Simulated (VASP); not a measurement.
# AcAgGe (P-6m2) in VASP: further runs

AcAgGe is run at these levels: PBEsol; tasks: single point.

Everything below comes from runs of VASP 6.6.1. Logs are shortened: lines on timing, memory, paths and dates and some standing lists are left out, and cuts for length are marked.

## (1) The cell of the first run

The structure is hexagonal, space group P-6m2 (No. 187). The conventional cell has a = 4.512 Å, b = 4.512 Å, c = 4.407 Å, α = 90.00°, β = 90.00°, γ = 120.00°. Within 4.6 Å of Ac (site symmetry -6m2) lie 6 Ag at 3.41 Å and 6 Ge at 3.41 Å and 8 Ac at 4.41 to 4.51 Å. Ag (site symmetry -6m2) has 3 Ge at 2.60 Å and 6 Ac at 3.41 Å within 3.5 Å. Ge (site symmetry -6m2) has 3 Ag at 2.60 Å and 6 Ac at 3.41 Å within 3.5 Å.

## (2) Single point, PBEsol (25.90 Å³/atom)

INCAR

```
  PREC = Accurate
  ENCUT = 500
  EDIFF = 1E-6
  ISMEAR = 0
  SIGMA = 0.05
  LREAL = False
  LASPH = True
  NELM = 200
  ALGO = Normal
  ISIF = 2
  LWAVE = False
  LCHARG = True
  GGA = PS
  LELF = True
  LVHAR = True
  NBANDS = 25
  GGA_COMPAT = False
  LMAXMIX = 6
```

KPOINTS

```
regular mesh
0
Gamma
  8 8 8
```

POSCAR

```
AcAgGe
1.0
    4.5119451224      0.0000000000      0.0000000000
   -2.2559725612      3.9074590965      0.0000000000
    0.0000000000      0.0000000000      4.4072707547
Ac Ag Ge
1 1 1
Direct
    0.0000000000      0.0000000000      0.0000000000
    0.6666666667      0.3333333333      0.5000000000
    0.3333333333      0.6666666667      0.5000000000
```

Potentials or basis: VASP PAW PBE potentials, release 64 (Ac, Ag, Ge_d).

On the command line:

```bash
$ cat potpaw_PBE.64/Ac/POTCAR potpaw_PBE.64/Ag/POTCAR potpaw_PBE.64/Ge_d/POTCAR > POTCAR
$ mpirun -np 1 vasp_std > vasp.out
```

OUTCAR:

```text
PREC = Accurate
   ENCUT = 500
   EDIFF = 1E-6
   ISMEAR = 0
   LREAL = False
   LASPH = True
   NELM = 200
   ISIF = 2
   GGA = PS

 ion  position               nearest neighbor table
   1  0.000  0.000  0.000-   2 3.41   2 3.41   2 3.41   2 3.41   2 3.41   2 3.41
   2  0.667  0.333  0.500-   3 2.60   3 2.60   3 2.60   1 3.41   1 3.41   1 3.41   1 3.41   1 3.41
                             1 3.41
   3  0.333  0.667  0.500-   2 2.60   2 2.60   2 2.60

  LATTYP: Found a hexagonal cell.
 ALAT       =     4.5119451224
 C/A-ratio  =     0.9768006115

  Lattice vectors:

 A1 = (   4.5119451224,   0.0000000000,   0.0000000000)
 A2 = (  -2.2559725612,   3.9074590965,   0.0000000000)
 A3 = (   0.0000000000,   0.0000000000,   4.4072707547)

Analysis of symmetry for initial positions (statically):
=====================================================================
 Subroutine PRICEL returns:
 Original cell was already a primitive cell.

 Routine SETGRP: Setting up the symmetry group for a
 hexagonal supercell.

 Subroutine GETGRP returns: Found 12 space group operations
 (whereof 12 operations were pure point group operations)
 out of a pool of 24 trial point group operations.

The static configuration has the point symmetry D_3h.

Analysis of symmetry for dynamics (positions and initial velocities):
=====================================================================
 Subroutine PRICEL returns:
 Original cell was already a primitive cell.

 Routine SETGRP: Setting up the symmetry group for a
 hexagonal supercell.

 Subroutine GETGRP returns: Found 12 space group operations
 (whereof 12 operations were pure point group operations)
 out of a pool of 24 trial point group operations.

The dynamic configuration has the point symmetry D_3h.

 Subroutine INISYM returns: Found 12 space group operations
 (whereof 12 operations are pure point group operations),
 and found     1 'primitive' translations

----------------------------------------------------------------------------------------

                                     Primitive cell

  volume of cell :      77.7012

  direct lattice vectors                    reciprocal lattice vectors
     4.511945122  0.000000000  0.000000000     0.221633901  0.127960393  0.000000000
    -2.255972561  3.907459096  0.000000000     0.000000000  0.255920785  0.000000000
     0.000000000  0.000000000  4.407270755     0.000000000  0.000000000  0.226897791

  length of vectors
     4.511945122  4.511945122  4.407270755     0.255920785  0.255920785  0.226897791

  position of ions in fractional coordinates (direct lattice)
     0.000000000  0.000000000  0.000000000
     0.666666667  0.333333333  0.500000000
     0.333333333  0.666666667  0.500000000

  ion indices of the primitive-cell ions
   primitive index   ion index
                 1           1
                 2           2
                 3           3

----------------------------------------------------------------------------------------

 KPOINTS: regular mesh

Automatic generation of k-mesh.
 Grid dimensions read from file:
 generate k-points for:    8    8    8

 Generating k-lattice:

  Cartesian coordinates                     Fractional coordinates (reciprocal lattice)
     0.027704238  0.015995049  0.000000000     0.125000000 -0.000000000  0.000000000
     0.000000000  0.031990098  0.000000000     0.000000000  0.125000000  0.000000000
     0.000000000  0.000000000  0.028362224     0.000000000  0.000000000  0.125000000

  Length of vectors
     0.031990098  0.031990098  0.028362224

  Shift w.r.t. Gamma in fractional coordinates (k-lattice)
     0.000000000  0.000000000  0.000000000

 Subroutine IBZKPT returns following result:
 ===========================================

 Found     50 irreducible k-points:

 Following reciprocal coordinates:
            Coordinates               Weight
  0.000000  0.000000  0.000000      1.000000
  0.125000  0.000000  0.000000      6.000000
  0.250000  0.000000  0.000000      6.000000
  0.375000  0.000000  0.000000      6.000000
  0.500000  0.000000  0.000000      3.000000
  0.125000  0.125000  0.000000      6.000000
[... 16 lines left out ...]
  0.250000  0.000000  0.250000     12.000000
  0.375000  0.000000  0.250000     12.000000
 [... further k-points ...]
   k-points           NKPTS =     50   k-points in BZ     NKDIM =     50   number of bands    NBANDS=     25
   number of dos      NEDOS =    301   number of ions     NIONS =      3
   total plane-waves  NPLWV =  41472
   dimension x,y,z NGX =    36 NGY =   36 NGZ =   32
   dimension x,y,z NGXF=    72 NGYF=   72 NGZF=   64
   ions per type =               1   1   1
   NGX,Y,Z   is equivalent  to a cutoff of  13.26, 13.26, 12.07 a.u.
   NGXF,Y,Z  is equivalent  to a cutoff of  26.53, 26.53, 24.14 a.u.
 SYSTEM =  unknown system
   PREC   = accura    normal or accurate (medium, high low for compatibility)
   ISTART =      0    job   : 0-new  1-cont  2-samecut
   ICHARG =      2    charge: 1-file 2-atom 10-const
   ISPIN  =      1    spin polarized calculation?
   LNONCOLLINEAR =      F non collinear calculations
   LSORBIT =      F    spin-orbit coupling
   LASPH  =      T    aspherical Exc in radial PAW
   ENCUT  =  500.0 eV  36.75 Ry    6.06 a.u.   8.23  8.23  8.04*2*pi/ulx,y,z
   NELM   =    200;   NELMIN=  2; NELMDL= -5     # of ELM steps
   EDIFF  = 0.1E-05   stopping-criterion for ELM
   LREAL  =      F    real-space projection
   EDIFFG = 0.1E-04   stopping-criterion for IOM
   NSW    =      0    number of steps for IOM
   IBRION =     -1    ionic relax: 0-MD 1-quasi-New 2-CG
   NFREE  =      0    steps in history (QN), initial steepest desc. (CG)
   ISIF   =      2    stress and relaxation
   ISYM   =      2    0-nonsym 1-usesym 2-fastsym
   POTIM  = 0.5000    time-step for ionic-motion
   TEBEG  =    0.0;   TEEND  =   0.0 temperature during run
   PSTRESS=    0.0 pullay stress
   NELECT =      36.0000    total number of electrons
   NUPDOWN=      -1.0000    fix difference up-down
   EMIN   =  10.00;   EMAX   =-10.00  energy-range for DOS
   EFERMI =   0.00;   METHOD = LEGACY
   ISMEAR =     0;   SIGMA  =   0.05  broadening in eV -4-tet -1-fermi 0-gaus
   EFERMI_NEDOS =   21; number of points for ismear=-14 and -15
   IALGO  =     38    algorithm
   IMIX   =      4    mixing-type and parameters
     AMIX     =   0.40;   BMIX     =  1.00
     AMIX_MAG =   1.60;   BMIX_MAG =  1.00
  volume/ion in A,a.u.               =      25.90       174.78
  Fermi-wavevector in a.u.,A,eV,Ry     =   1.266776  2.393859 21.833545  1.604720
  Thomas-Fermi vector in A             =   2.399958
   LORBIT       =      0    0 simple, 1 ext, 2 COOP (PROOUT), +10 PAW based schemes
   GGA     = PS    functional components
   LHFCALC =     F    Hartree Fock is set to
   AEXX    =    0.0000 exact exchange contribution
   IVDW    =     0    specifies the selected vdW correction
   LEPSILON=     F    determine dielectric tensor
   LRPA    =     F    only Hartree local field effects (RPA)
 non-spin polarized calculation
 Gauss-broadening in eV      SIGMA  =   0.05
  energy-cutoff  :      500.00
  volume of cell :       77.70
 maximum number of plane-waves:      1992
 NGX is ok and might be reduce to    36
   NGX = 17   NGY = 17   NGZ = 17

 number of electron      36.0000023 magnetization

 Free energy of the ion-electron system (eV)
  ---------------------------------------------------
  ext. energy  EPLUGINS =         0.00000000
  ---------------------------------------------------
  free energy    TOTEN  =       -14.48749222 eV

  energy without entropy =      -14.48576929  energy(sigma->0) =      -14.48663076

 E-fermi :   6.7679     XC(G=0): -10.7084

 val. band max:        6.7468091971   @ k =   0.5000   0.0000   0.0000
 cond. band min:       6.7871315471   @ k =   0.3750   0.1250   0.5000
 fundamental gap:      0.0403223500
 Fermi energy:         6.7678866661

 k-point     1 :       0.0000    0.0000    0.0000
  band No.  band energies     occupation
      1     -28.4438      2.00000
      2     -16.9223      2.00000
      3     -16.9223      2.00000
      4     -16.8947      2.00000
      5     -16.8947      2.00000
      6     -16.8899      2.00000
[... 17 lines left out ...]
     24      10.5450      0.00000
     25      11.1673      0.00000

 k-point     2 :       0.1250    0.0000    0.0000
  band No.  band energies     occupation
      1     -28.4419      2.00000
      2     -16.9226      2.00000
      3     -16.9223      2.00000
      4     -16.8948      2.00000
      5     -16.8947      2.00000
      6     -16.8896      2.00000
[... 17 lines left out ...]
     24      10.8275      0.00000
     25      11.5392      0.00000

 k-point     3 :       0.2500    0.0000    0.0000
  band No.  band energies     occupation
      1     -28.4372      2.00000
      2     -16.9234      2.00000
      3     -16.9222      2.00000
      4     -16.8953      2.00000
      5     -16.8948      2.00000
      6     -16.8891      2.00000
[... 17 lines left out ...]
     24      10.5512      0.00000
     25      11.7588      0.00000

 k-point     4 :       0.3750    0.0000    0.0000
  band No.  band energies     occupation
      1     -28.4326      2.00000
      2     -16.9242      2.00000
      3     -16.9222      2.00000
      4     -16.8957      2.00000
      5     -16.8949      2.00000
      6     -16.8885      2.00000
[... 17 lines left out ...]
     24      10.8919      0.00000
     25      12.0337      0.00000
[... 477 lines left out ...]
 k-point    22 :       0.1250    0.0000    0.2500
  band No.  band energies     occupation
      1     -28.4371      2.00000
      2     -16.9225      2.00000
      3     -16.9221      2.00000
      4     -16.8952      2.00000
      5     -16.8952      2.00000
      6     -16.8887      2.00000
[... 17 lines left out ...]
     24      10.8009      0.00000
     25      11.6292      0.00000

 k-point    23 :       0.2500    0.0000    0.2500
  band No.  band energies     occupation
      1     -28.4326      2.00000
      2     -16.9235      2.00000
      3     -16.9221      2.00000
      4     -16.8954      2.00000
      5     -16.8953      2.00000
      6     -16.8881      2.00000
[... 17 lines left out ...]
     24      11.4291      0.00000
     25      11.4669      0.00000

 k-point    24 :       0.3750    0.0000    0.2500
  band No.  band energies     occupation
      1     -28.4281      2.00000
      2     -16.9244      2.00000
      3     -16.9221      2.00000
      4     -16.8956      2.00000
      5     -16.8954      2.00000
      6     -16.8875      2.00000
[... 17 lines left out ...]
     24      11.8105      0.00000
     25      11.9158      0.00000

 [... further k-points ...]

------------------------ aborting loop because EDIFF is reached ----------------------------------------

  FORCE on cell =-STRESS in cart. coord.  units (eV):
  Direction    XX          YY          ZZ          XY          YZ          ZX
  --------------------------------------------------------------------------------------
  -------------------------------------------------------------------------------------
  Total       -0.6991588     -0.6991588     -0.7210015      0.0000000      0.0000000      0.0000000
  in kB      -14.4164531    -14.4164531    -14.8668436      0.0000000      0.0000000      0.0000000
  external PRESSURE =     -14.5665833 kB  Pullay stress =       0.0000000 kB

 VOLUME and BASIS-vectors are now :
 -----------------------------------------------------------------------------
  energy-cutoff  :      500.00
  volume of cell :       77.70
      direct lattice vectors                 reciprocal lattice vectors
     4.511945122  0.000000000  0.000000000     0.221633901  0.127960393  0.000000000
    -2.255972561  3.907459096  0.000000000     0.000000000  0.255920785  0.000000000
     0.000000000  0.000000000  4.407270755     0.000000000  0.000000000  0.226897791

 POSITION                                       TOTAL-FORCE (eV/Angst)
 -----------------------------------------------------------------------------------
      0.00000      0.00000      0.00000        -0.000000      0.000000      0.000000
      2.25597      1.30249      2.20364         0.000000      0.000000      0.000000
     -0.00000      2.60497      2.20364        -0.000000      0.000000      0.000000
 -----------------------------------------------------------------------------------
    total drift:                                0.000002     -0.000001     -0.000000

  FREE ENERGIE OF THE ION-ELECTRON SYSTEM (eV)
  ---------------------------------------------------
  free  energy   TOTEN  =       -14.4874922224 eV

  energy  without entropy=      -14.4857692942  energy(sigma->0) =      -14.48663076
```

Wall time 2.6 min (1 thread of Intel Xeon 8259CL, shared host); peak memory 0.28 GiB.

Results:

```
Free energy            : -14.4875 eV
Pressure               : -1.5 GPa
Band gap on the k mesh : zero (bands 18 and 19 overlap by 1.12 eV)
```

Caveat: the PAW data sets were made with another functional, which shifts forces and pressure a little; spin-orbit coupling is left out, which moves the levels of the heavy elements.

## (3) Single point, PBEsol (26.41 Å³/atom)

This run uses another cell than the first one, of 26.41 Å³/atom.

INCAR

```
ALGO = Normal ; EDIFF = 1E-6
ENCUT = 500 ; GGA = PS
GGA_COMPAT = F ; ISIF = 2
ISMEAR = 0 ; LASPH = T
LCHARG = T ; LELF = T
LMAXMIX = 6 ; LREAL = F
LVHAR = T ; LWAVE = F
NBANDS = 25 ; NELM = 200
PREC = Accurate ; SIGMA = 0.05
```

KPOINTS

```
k-points
0
Gamma
  8 8 8
```

POSCAR

```
AcAgGe
1.0
    4.5349117229      0.0000000000      0.0000000000
   -2.2674558615      3.9273487560      0.0000000000
    0.0000000000      0.0000000000      4.4482874304
Ac Ag Ge
1 1 1
Direct
    0.0000000000      0.0000000000      0.0000000000
    0.6666666667      0.3333333333      0.5000000000
    0.3333333333      0.6666666667      0.5000000000
```

Potentials or basis: VASP PAW PBE potentials, release 64 (Ac, Ag, Ge_d).

On the command line:

```bash
$ cat potpaw_PBE.64/Ac/POTCAR potpaw_PBE.64/Ag/POTCAR potpaw_PBE.64/Ge_d/POTCAR > POTCAR
$ mpirun -np 1 vasp_std > vasp.out
```

OUTCAR:

```text
EDIFF = 1E-6
   ENCUT = 500
   GGA = PS
   ISIF = 2
   ISMEAR = 0
   LASPH = T
   LREAL = F
   NELM = 200
   PREC = Accurate

 ion  position               nearest neighbor table
   1  0.000  0.000  0.000-   2 3.44   2 3.44   2 3.44   2 3.44   2 3.44   2 3.44
   2  0.667  0.333  0.500-   3 2.62   3 2.62   3 2.62   1 3.44   1 3.44   1 3.44   1 3.44   1 3.44
                             1 3.44
   3  0.333  0.667  0.500-   2 2.62   2 2.62   2 2.62

  LATTYP: Found a hexagonal cell.
 ALAT       =     4.5349117229
[... 198 lines left out ...]
      5     -17.0820      2.00000
      6     -17.0773      2.00000
[... 661 lines left out ...]
     24      11.5445      0.00000
     25      11.7015      0.00000

 [... further k-points ...]
[... 5 lines left out ...]
  --------------------------------------------------------------------------------------
  -------------------------------------------------------------------------------------
  Total       -1.3115745     -1.3115745     -1.3370753      0.0000000     -0.0000000      0.0000000
  in kB      -26.5242061    -26.5242061    -27.0399133      0.0000000     -0.0000000      0.0000000
  external PRESSURE =     -26.6961085 kB  Pullay stress =       0.0000000 kB

 VOLUME and BASIS-vectors are now :
 -----------------------------------------------------------------------------
  energy-cutoff  :      500.00
  volume of cell :       79.22
      direct lattice vectors                 reciprocal lattice vectors
     4.534911723  0.000000000  0.000000000     0.220511459  0.127312350  0.000000000
    -2.267455861  3.927348756  0.000000000     0.000000000  0.254624700  0.000000000
     0.000000000  0.000000000  4.448287430     0.000000000  0.000000000  0.224805617

 POSITION                                       TOTAL-FORCE (eV/Angst)
 -----------------------------------------------------------------------------------
      0.00000      0.00000      0.00000         0.000000      0.000000      0.000000
      2.26746      1.30912      2.22414        -0.000000     -0.000000      0.000000
     -0.00000      2.61823      2.22414         0.000000      0.000000      0.000000
 -----------------------------------------------------------------------------------
    total drift:                                0.000002     -0.000001     -0.000000

  FREE ENERGIE OF THE ION-ELECTRON SYSTEM (eV)
  ---------------------------------------------------
  free  energy   TOTEN  =       -14.4684933370 eV

  energy  without entropy=      -14.4665891041  energy(sigma->0) =      -14.46754122
```

OSZICAR:

```text
N       E                     dE             d eps       ncg     rms          rms(c)
DAV:   1     0.330761078690E+03    0.33076E+03   -0.16006E+04  2869   0.246E+03
DAV:   2     0.315825172881E+02   -0.29918E+03   -0.28934E+03  2564   0.603E+02
DAV:   3    -0.130801919904E+02   -0.44663E+02   -0.43900E+02  3277   0.156E+02
DAV:   4    -0.155752935950E+02   -0.24951E+01   -0.24883E+01  4158   0.404E+01
DAV:   5    -0.156781855057E+02   -0.10289E+00   -0.10287E+00  3864   0.569E+00    0.153E+01
DAV:   6    -0.145834460675E+02    0.10947E+01   -0.65180E+00  3143   0.199E+01    0.883E+00
DAV:   7    -0.144881342701E+02    0.95312E-01   -0.99320E-01  3664   0.734E+00    0.515E+00
DAV:   8    -0.144731161927E+02    0.15018E-01   -0.94572E-02  3535   0.267E+00    0.154E+00
DAV:   9    -0.144687797662E+02    0.43364E-02   -0.29179E-02  4071   0.136E+00    0.152E-01
DAV:  10    -0.144684878512E+02    0.29191E-03   -0.29699E-03  3320   0.474E-01    0.487E-02
DAV:  11    -0.144684920991E+02   -0.42478E-05   -0.20334E-04  4254   0.923E-02    0.262E-02
DAV:  12    -0.144684934253E+02   -0.13262E-05   -0.20301E-05  3503   0.326E-02    0.746E-03
DAV:  13    -0.144684933370E+02    0.88327E-07   -0.18451E-06  2479   0.105E-02
   1 F= -.14468493E+02 E0= -.14467541E+02  d E =-.190423E-02
```

stdout:

```text
POSCAR found type information on POSCAR AcAgGe
 POSCAR found :  3 types and       3 ions
 scaLAPACK will be used
 -----------------------------------------------------------------------------
|                                                                             |
|                                                                             |
|     You enforced a specific xc type in the INCAR file but a different       |
|     I HOPE YOU KNOW WHAT YOU ARE DOING!                                     |
|                                                                             |
 -----------------------------------------------------------------------------

 LDA part: xc-table for (Slater+PW92), standard interpolation
 POSCAR, INCAR and KPOINTS ok, starting setup
 FFT: planning ... GRIDC
 FFT: planning ... GRID_SOFT
 FFT: planning ... GRID
 WAVECAR not read
 entering main loop
```

Run time: 2.6 min. Hardware: 1 thread of Intel Xeon 8259CL, shared host; peak memory 0.28 GiB.

Results:

| Property | Result |
| --- | --- |
| Free energy | -14.4685 eV |
| Pressure | -2.7 GPa |
| Band gap on the k mesh | zero (bands 18 and 19 overlap by 1.11 eV) |

Caveat: the PAW data sets were made with another functional, which shifts forces and pressure a little; spin-orbit coupling is left out, which moves the levels of the heavy elements.

The gap in the log of VASP goes by the Fermi energy; the results here count the filled bands.